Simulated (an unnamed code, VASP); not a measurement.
# Ru in VASP and in the unnamed code

File INCAR:

```
SYSTEM = Ru
ALGO = Normal
EDIFF = 1E-7
ENCUT = 520
GGA = PE
ISIF = 2
ISMEAR = -1
ISPIN = 2
LASPH = .TRUE.
LCHARG = .FALSE.
LMAXMIX = 4
LORBIT = 11
LREAL = .FALSE.
LWAVE = .FALSE.
MAGMOM = 1
NBANDS = 17
NELM = 150
PREC = Accurate
SIGMA = 0.05
```

File KPOINTS:

```
k-points
0
G
  23 23 23
  0 0 0
```

The input POSCAR:

```
Ru
1.0
    0.0000000000      1.8261595118      1.8261595118
    1.8261595118      0.0000000000      1.8261595118
    1.8261595118      1.8261595118      0.0000000000
Ru
1
Direct
    0.0000000000      0.0000000000      0.0000000000
```

Input for the unnamed code:

```yaml
crystal:
  lattice:
    - [0.0, 1.8261595118, 1.8261595118]
    - [1.8261595118, 0.0, 1.8261595118]
    - [1.8261595118, 1.8261595118, 0.0]
  atoms:
    - { symbol: Ru, position: [0.0, 0.0, 0.0], spin: 1.0 }
hamiltonian:
  xc: pbe
  pseudopotentials:
    kind: paw
    paw:
      Ru: "pseudopotentials/Ru.paw"
basis:
  ecutwfc: 420
  fft_grid_basis: typed
kpoints:
  mp_grid: { grid: [23, 23, 23], shift: [0, 0, 0] }
magnetization:
  spin_polarized: true
scf:
  occupations: { method: fermi_dirac, width: 0.05 }
output:
  stress: true
```

Alike in both runs: task single point; functional PBE; k mesh 23 × 23 × 23; occupations fermi-dirac, width 0.05 eV; collinear spin.

```csv
,VASP,unnamed code
version,VASP 6.6.1,unnamed code
potentials or method,"VASP PAW PBE potentials, release 64 (Ru_pv)","plane waves (420 eV) with PAW, scalar-relativistic"
plane-wave cutoff (eV),520,420
valence electrons in the cell,14,16
```

|  | VASP | unnamed code | unnamed code less VASP |
| --- | --- | --- | --- |
| net moment per atom (μB) | 0.00 | 0.00 | 0.000 |

VASP's potentials hold 14 valence electrons a cell and the unnamed code's 16, so a difference there can come from the potentials and not from the codes. The unnamed code's warnings: seeded moment not kept.
